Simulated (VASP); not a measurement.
MoSe2: single point with PBE+D3(BJ)

The system is MoSe2, a slab with vacuum.

```
Mo Se
1.0
     3.07200    0.00000    0.00000
    -1.53600    2.66043    0.00000
     0.00000    0.00000   32.00000
Mo Se
1 2
Direct
  0.00000 0.00000 0.50000
  0.33333 0.66667 0.55778
  0.66667 0.33333 0.44222
```

| Quantity | Value |
| --- | --- |
| Program | VASP 6.6.1 |
| Task | single point |
| Functional | PBE |
| Dispersion | D3(BJ) |
| Potentials or basis | VASP PAW PBE potentials, release 64 (Mo_sv, Se) |
| Cutoff | 400 eV |
| k mesh | 15 × 15 × 1 |
| Occupations | gaussian, width 0.1 eV |
| Spin | no spin polarisation |
| Dipole correction | yes |
| Further INCAR settings | ALGO = Normal; EDIFF = 1e-06; NBANDS = 20; NELMDL = -8 |

```json
{"Largest force": "0.602 eV/Å", "Band gap on the k mesh": "zero (bands 13 and 14 overlap by 0.22 eV)", "Dispersion energy per atom": "-0.382 eV"}
```

Forces in eV/Å, atoms in the order of the input:
```
Mo   0.000  0.000  0.000
Se   0.000  0.000 -0.602
Se   0.000  0.000  0.602
```

Levels at points of the mesh, in eV from the Fermi level:
| k point | band 9 | band 10 | band 11 | band 12 | band 13 | band 14 | band 15 | band 16 | band 17 | band 18 |
| --- | --- | --- | --- | --- | --- | --- | --- | --- | --- | --- |
| (0.00, 0.00, 0.00) | -2.03 | -2.03 | -1.92 | -0.04 | -0.04 | 1.88 | 1.88 | 3.94 | 3.94 | 3.97 |

Run time: 4.9 min on 1 thread of AMD EPYC 7R13, on a shared host, peak memory 0.3 GiB.
